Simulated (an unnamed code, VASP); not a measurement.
**Te2Mo, level by level in two programs**

```
Te Mo
1.0
     6.36161    0.00000    0.00000
     0.00000    3.48040    0.00000
    -0.08574    0.00000   36.17589
Te Mo
4 2
Cartesian
  2.6844 2.6103 19.5604
  3.5915 0.8701 16.6155
  5.8104 0.8701 20.1329
  0.4655 2.6103 16.0430
  1.1110 0.8701 17.9963
  5.1649 2.6103 18.1796
```

Single points on this cell with VASP 6.6.1 and the unnamed code. Each row is one pair of runs. Alike in all rows: spin: off; k mesh: 3 × 6 × 1; smearing: fermi-dirac, width 0.05 eV; VASP's potentials, cutoff: VASP PAW PBE potentials, release 64 (Te, Mo_sv), 520 eV; the unnamed code's potentials, cutoff: unnamed-code PAW, 420 eV.

```tsv
level	gap on the k mesh at the Fermi level (eV), VASP	gap on the k mesh at the Fermi level (eV), the unnamed code	rms of the force components (eV/Å), VASP	rms of the force components (eV/Å), the unnamed code
PBE	none	none	0.102	0.098
PBE+U (Mo d U = 6.0 eV)	0.18	?	0.252	?
PBE+U (Mo d U = 8.0 eV)	0.31	0.21	0.347	0.501
```

Problem. Fill in what the unnamed code gave in row 2.

Solution. gap on the k mesh at the Fermi level (eV): 0.03; rms of the force components (eV/Å): 0.171.

VASP's potentials hold 52 valence electrons a cell and the unnamed code's 92, so a difference there can come from the potentials and not from the codes.

A gap of «none» marks a metal or a gap that the smearing closes.

Neither program's run includes spin-orbit coupling. Noted on the unnamed code's runs: odd divisions of the mesh miss points on the zone boundary, where band edges often lie, so the gap on the mesh can be too wide.

A gap of «none» marks a metal or a gap under the smearing width.

Wall times: PBE+U single point in the unnamed code (2 runs), 13 to 15 s each on 2 threads; PBE single point in the unnamed code, 14 s on 2 threads. They ran on various AMD EPYC, Arm Neoverse and Intel Xeon processors. Each time covers all that its run computed. The hosts were shared with other jobs. The unnamed code was a development build.
